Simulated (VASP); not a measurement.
Set up this calculation in VASP 6.6.1, as the native input.

| Property | Result |
| --- | --- |
| Task | single point |
| Functional | PBE |
| Dispersion | D3(BJ) |
| Potentials or basis | VASP PAW PBE potentials, release 64 (Be, C, F) |
| Cutoff | 600 eV |
| k mesh | 6 × 6 × 2 |
| Occupations | gaussian, width 0.1 eV |
| Spin | no spin polarisation |
| Dipole correction | no |
| Further INCAR settings | ALGO = Normal; EDIFF = 1e-06; NBANDS = 20 |

The structure of BeC2F2 lies in POSCAR:

```
BeC2F2
1.0
    2.4712968000      0.0000000000      0.0000000000
   -1.2356484000      2.1402058100      0.0000000000
    0.0000000000      0.0000000000      8.5910964600
Be C F
1 2 2
Direct
    0.0000000000      0.0000000000      0.0000000000
    0.6666666700      0.3333333300      0.4968832600
    0.3333333300      0.6666666700      0.5031167400
    0.6666666700      0.3333333300      0.1180026400
    0.3333333300      0.6666666700      0.8819973600
```

The input as run:

INCAR

```
SYSTEM = BeC2F2
ALGO     = Normal         ! electronic algorithm
EDIFF    = 1E-6           ! SCF threshold, eV
ENCUT    = 600            ! plane-wave cutoff, eV
GGA      = PE             ! functional
GGA_COMPAT= .FALSE.      
ISIF     = 2              ! what is computed and relaxed
ISMEAR   = 0              ! smearing method
IVDW     = 12             ! dispersion correction
LASPH    = .TRUE.         ! aspherical terms in the spheres
LCHARG   = .TRUE.         ! write CHGCAR
LELF     = .TRUE.         ! ELF
LREAL    = .FALSE.        ! projectors in reciprocal space
LVHAR    = .TRUE.       
LWAVE    = .FALSE.        ! write WAVECAR
NBANDS   = 20             ! bands
NELM     = 120            ! most SCF steps
PREC     = Accurate       ! precision mode
SIGMA    = 0.1            ! smearing width, eV
```

KPOINTS

```
k-points
0
G
  6 6 2
  0 0 0
```

Potentials or basis: VASP PAW PBE potentials, release 64 (Be, C, F).

Launch:

```bash
$ cat potpaw_PBE.64/Be/POTCAR potpaw_PBE.64/C/POTCAR potpaw_PBE.64/F/POTCAR > POTCAR
$ mpirun -np 1 vasp_std > vasp.out
```

Results of the run:

```json
{"Pressure": "0.5 GPa", "Largest force": "1.521 eV/Å", "Band gap on the k mesh": "zero (bands 12 and 13 overlap by 0.01 eV)", "Dispersion energy per atom": "-0.120 eV"}
```

Caveat: the k points lie up to 0.49 Å⁻¹ apart; forces of over 1 eV/Å act on the atoms, so gaps and moduli don't describe the material at rest.

Wall time 18 s on 1 thread of Intel Xeon 8481C (shared host), peak memory 0.18 GiB.
